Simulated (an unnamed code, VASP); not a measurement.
**Sn3S5 in VASP and in the unnamed code**

INCAR

```
ALGO = Normal
EDIFF = 1E-6
ENCUT = 520
GGA = PE
ISIF = 2
ISMEAR = 0
LASPH = True
LCHARG = False
LREAL = False
LWAVE = False
NBANDS = 46
NELM = 80
PREC = Accurate
SIGMA = 0.2
```

File KPOINTS:

```
k-points
0
Gamma
  6 6 6
```

File POSCAR:

```
Sn3S5
1.0
    3.7795161399      2.1821046607      5.6381486927
   -3.7795161399      2.1821046607      5.6381486927
    0.0000000000     -4.3642093215      5.6381486927
Sn S
3 5
Direct
    0.7583081028      0.2416918972      0.5000000000
    0.5000000000      0.7583081028      0.2416918972
    0.2416918972      0.5000000000      0.7583081028
    0.0997242370      0.9002757630      0.5000000000
    0.5000000000      0.0997242370      0.9002757630
    0.9002757630      0.5000000000      0.0997242370
    0.3948169598      0.3948169598      0.3948169598
    0.6051830402      0.6051830402      0.6051830402
```

Input for the unnamed code:

```yaml
crystal:
  lattice:
    - [3.7795161399, 2.1821046607, 5.6381486927]
    - [-3.7795161399, 2.1821046607, 5.6381486927]
    - [0.0, -4.3642093215, 5.6381486927]
  atoms:
    - { symbol: Sn, position: [0.7583081028, 0.2416918972, 0.5] }
    - { symbol: Sn, position: [0.5, 0.7583081028, 0.2416918972] }
    - { symbol: Sn, position: [0.2416918972, 0.5, 0.7583081028] }
    - { symbol: S, position: [0.099724237, 0.900275763, 0.5] }
    - { symbol: S, position: [0.5, 0.099724237, 0.900275763] }
    - { symbol: S, position: [0.900275763, 0.5, 0.099724237] }
    - { symbol: S, position: [0.3948169598, 0.3948169598, 0.3948169598] }
    - { symbol: S, position: [0.6051830402, 0.6051830402, 0.6051830402] }
basis:
  ecutwfc: 420
kpoints:
  mp_grid: { grid: [6, 6, 6] }
hamiltonian:
  xc: pbe
scf:
  occupations: { method: gaussian, width: 0.2 }
  lower_state_search: "off"
output:
  forces: true
  stress: true
  eigenvalues: true
```

Alike in both runs: task single point; functional PBE; k mesh 6 × 6 × 6; occupations gaussian, width 0.2 eV; no spin polarisation.

|  | VASP | unnamed code |
| --- | --- | --- |
| version | VASP 6.6.1 | unnamed code |
| potentials or method | VASP PAW PBE potentials, release 64 (Sn_d, S) | scalar-relativistic, plane waves, PAW |
| plane-wave cutoff (eV) | 520 | 420 |
| valence electrons in the cell | 72 | 72 |

|  | VASP | unnamed code | unnamed code less VASP |
| --- | --- | --- | --- |
| gap on the k mesh at the Fermi level (eV) | none | none | - |
| pressure (GPa) | -0.1 | 0.0 | +0.06 |
| rms of the force components (eV/Å) | 0.005 | 0.006 | +0.0003 |

Atom by atom the forces differ by 0.004 eV/Å (rms over components). A gap of «none» marks a metal or a gap that the smearing closes.

How long it took:

- unnamed code: 9.4 s of wall time on 4 threads of an Intel Xeon Platinum 8259CL (Skylake/Cascade Lake), started by `dft run input.yaml --threads 4 --pin off --max-ram 10240MiB --backend cpu --events-out ev --progress --plain --runs-dir out`.

Each run was timed once on a host shared with other jobs, which can slow it. A time includes anything else that the run computed. The unnamed code was a development build.
